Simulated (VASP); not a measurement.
**Si8BO16 (a cell with a defect): single point with PBE**

System: Si8BO16 (a cell with a defect).

```
Si O B
1.0
    -3.07301    3.53756    6.04591
     3.37902   -3.26032    6.04591
     3.23838    6.79788    0.00000
Si O B
8 16 1
Direct
  0.39338 0.44234 0.09961
  0.35222 0.07696 0.01279
  0.72454 0.15020 0.04165
  0.93039 0.23210 0.32499
  0.88614 0.05305 0.63904
  0.73359 0.64379 0.51227
  0.11222 0.67597 0.51857
  0.34528 0.67379 0.81034
  0.31767 0.64837 0.02760
  0.57794 0.01221 0.02289
  0.61611 0.36232 0.06439
  0.81981 0.11173 0.21059
  0.16774 0.13566 0.21229
  0.85043 0.46492 0.32230
  0.31043 0.28732 0.99772
  0.27249 0.52845 0.31452
  0.88764 0.23704 0.54946
  0.89157 0.70294 0.61029
  0.08850 0.88756 0.51914
  0.18726 0.65159 0.70929
  0.56679 0.57677 0.66581
  0.33740 0.89579 0.83988
  0.67178 0.02597 0.66287
  0.89352 0.09280 0.85063
  0.58314 0.93514 0.57151
```

- Program: VASP 6.6.1
- Task: single point
- Functional: PBE
- Potentials or basis: VASP PAW PBE potentials, release 64 (Si, O, B)
- Cutoff: 520 eV
- k mesh: 1 × 1 × 1
- Occupations: fermi-dirac, width 0.02 eV
- Spin: collinear spin
- Starting moments: [0.0, 0.0, 0.0, 0.0, 0.0, 0.0, 0.0, 0.0, 0.0, 0.0, 0.0, 0.0, 0.0, 0.0, 0.0, 0.0, 0.0, 0.0, 0.0, 0.0, 0.0, 0.0, 0.0, 0.0, 0.13] μB
- Dipole correction: no
- Further INCAR settings: ALGO = Normal; EDIFF = 1e-06; NBANDS = 88

```json
{
 "Pressure": "-0.7 GPa",
 "Largest force": "5.041 eV/Å",
 "Net moment": "1.00 μB per cell",
 "Site moments": "Si +0.00, +0.01, +0.07 (each value once); O +0.00, +0.01, -0.00, +0.02, +0.03 (each value once); B +0.35 μB",
 "Valence electrons inside the program's atomic spheres": "Si 1.63, 1.52, 1.65, 1.62, 1.57, 1.60 (each value once); O 5.12, 5.27, 5.19, 5.16, 5.14, 5.25, 5.24, 5.18, 5.22, 5.21, 5.26, 5.29 (each value once); B 1.86"
}
```

Forces on the atoms (eV/Å):
```
Si   1.939 -4.608  0.646
Si  -1.245  1.297 -2.854
Si  -0.682  2.362 -3.107
Si  -1.148 -0.910  1.942
Si  -0.690 -1.192  0.869
Si   2.211  0.250 -1.783
Si  -1.791  3.092  0.947
Si  -0.258  0.324  2.294
O   -2.465  1.071 -1.262
O    1.342  0.004  0.905
O    1.415 -0.526  0.845
O    0.673 -0.327  0.329
O    0.649  0.093 -1.297
O   -0.983  1.335 -0.985
O   -0.344 -1.716  1.702
O    3.805  2.244 -0.948
O   -0.713  0.533 -1.056
O   -1.442  0.255 -2.469
O    0.650 -2.175  1.610
O   -1.068 -0.819 -0.941
O   -1.119 -0.296  0.523
O    2.908  0.519  2.866
O    0.162 -0.512  2.187
O   -0.518  0.668  0.862
B   -1.288 -0.966 -1.826
```

Stress tensor (GPa, compression positive):
```
-1.59  0.00  1.23
 0.00  0.84 -1.55
 1.23 -1.55 -1.30
```

Levels at points of the mesh, in eV from the Fermi level:
Spin up:
```csv
k point,band 63,band 64,band 65,band 66,band 67,band 68,band 69,band 70
"(0.00, 0.00, 0.00)",-3.98,-3.80,-3.67,-0.53,1.29,1.46,3.14,3.45
```
Spin down:
```tsv
k point	band 61	band 62	band 63	band 64	band 65	band 66	band 67	band 68	band 69	band 70
(0.00, 0.00, 0.00)	-4.24	-4.21	-3.96	-3.74	-3.43	1.14	1.51	1.86	3.17	3.52
```

Run time: 110 s on 1 thread of Intel Xeon 8481C, with other jobs on the host, peak memory 0.62 GiB.

Caveat: the k points lie up to 0.89 Å⁻¹ apart, too coarse for converged energies, forces and pressures.
